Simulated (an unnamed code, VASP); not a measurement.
**Two plane-wave programs on GaP**

```
Ga P
1.0
     2.02690    1.17023    5.96192
    -2.02690    1.17023    5.96192
     0.00000   -2.34046    5.96192
Ga P
2 2
Direct
  0.43598 0.43598 0.43598
  0.56402 0.56402 0.56402
  0.05804 0.05804 0.05804
  0.94196 0.94196 0.94196
```

Alike in both runs: task single point; functional LDA; k mesh 9 × 9 × 9; occupations gaussian, width 0.05 eV; no spin polarisation.

|  | VASP | unnamed code |
| --- | --- | --- |
| version | VASP 6.6.1 | unnamed code |
| potentials or method | VASP PAW LDA potentials, release 64 (Ga_d, P) | scalar-relativistic, plane waves, PAW |
| plane-wave cutoff (eV) | 520 | 420 |
| valence electrons in the cell | 36 | 36 |

```csv
,VASP,unnamed code,unnamed code less VASP
gap on the k mesh at the Fermi level (eV),0.07,0.07,-0.005
least direct gap on the mesh (eV),0.15,0.15,-0.005
pressure (GPa),-2.6,-2.7,-0.06
"traceless stress, the component that is largest in VASP (GPa)",15.21,15.28,+0.062
rms of the force components (eV/Å),0.816,0.834,+0.0181
```

The unnamed code warns that its potentials were made for another functional, while VASP's fit it. LDA's correlation is that of Perdew and Zunger in VASP and of Perdew and Wang (1992) in the unnamed code. Atom by atom the forces differ by 0.026 eV/Å (rms over components).

Run times:

|  | VASP | unnamed code |
| --- | --- | --- |
| wall time | not given | 7.8 s |
| run on | 1 core | 1 thread |
| processor | Intel Xeon Platinum 8259CL (Skylake/Cascade Lake) | Intel Xeon Platinum 8259CL (Skylake/Cascade Lake) |
| launch command | `mpirun -np 1 vasp_std > vasp.out` | `dft run input.yaml --threads 1 --pin off --max-ram 2048MiB --backend cpu --events-out ev --progress --plain --runs-dir out` |

Each run was timed once on a shared host, so it is rough. A time includes anything else that the run computed. The unnamed code was a development build. These times show the scale of the cost.
